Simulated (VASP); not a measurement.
Input of a VASP 6.6.1 run:

File POSCAR:

```
BN
1.0
    2.5008381595      0.0000000000      0.0000000000
   -1.2504190798      2.1657893769      0.0000000000
    0.0000000000      0.0000000000      6.8931474372
B N
2 2
Direct
    0.3333333333      0.6666666667      0.2500000000
    0.6666666667      0.3333333333      0.7500000000
    0.6666666667      0.3333333333      0.2500000000
    0.3333333333      0.6666666667      0.7500000000
```

INCAR.step1

```
SYSTEM = BN
PREC = Accurate ; ENCUT = 500
EDIFF = 1E-8 ; ISMEAR = 0
SIGMA = 0.01 ; LREAL = .FALSE.
LASPH = .TRUE. ; NELM = 80
ALGO = Normal ; LWAVE = .TRUE.
LCHARG = .FALSE. ; GGA = PS
```

The input INCAR.step2:

```
SYSTEM = BN
PREC = Accurate ; ENCUT = 500
EDIFF = 1E-8 ; ISMEAR = 0
SIGMA = 0.01 ; LREAL = .FALSE.
LASPH = .TRUE. ; NELM = 1
ALGO = Exact ; LWAVE = .TRUE.
LCHARG = .FALSE. ; GGA = PS
NBANDS = 38 ; LOPTICS = .TRUE.
ISTART = 1
```

INCAR.step3

```
SYSTEM = BN
PREC = Accurate ; ENCUT = 500
EDIFF = 1E-8 ; ISMEAR = 0
SIGMA = 0.01 ; LREAL = .FALSE.
LASPH = .TRUE. ; ALGO = EVGW0
LWAVE = .FALSE. ; LCHARG = .FALSE.
GGA = PS ; NELMGW = 1
NBANDS = 38 ; ENCUTGW = 60
NOMEGA = 48 ; PRECFOCK = Fast
ISTART = 1 ; NBANDSGW = 16
```

Contents of KPOINTS:

```
Automatic mesh
0
G
  6 6 2
  0 0 0
```

Potentials or basis: VASP PAW PBE potentials, release 64 (B_GW, N_GW).

The run is started by

```sh
$ cat potpaw_PBE.64/B_GW/POTCAR potpaw_PBE.64/N_GW/POTCAR > POTCAR
$ cp INCAR.step1 INCAR
$ mpirun -np 1 vasp_std > vasp.out
$ cp INCAR.step2 INCAR
$ mpirun -np 1 vasp_std > vasp.out
$ cp INCAR.step3 INCAR
$ mpirun -np 1 vasp_std > vasp.out
```

Question: Predict the quasiparticle gap.

Answer: 5.80 eV.

Question: Estimate the least direct quasiparticle gap.

Answer: 6.37 eV.

Question: Predict the band gap on the k mesh, mean-field level.

Answer: 4.24 eV, indirect (least direct gap 4.61 eV).

Caveat: the k points lie up to 0.48 Å⁻¹ apart; bands, screening cutoff and mesh are small and nothing is extrapolated, so the quasiparticle values aren't converged. A k mesh can miss the band edges.

Time and hardware: the VASP run behind this (4 atoms in its input) took 2.4 min (wall time) on one MPI rank of AMD EPYC 9R14 (Zen 4). The host was shared, so the time is rough.
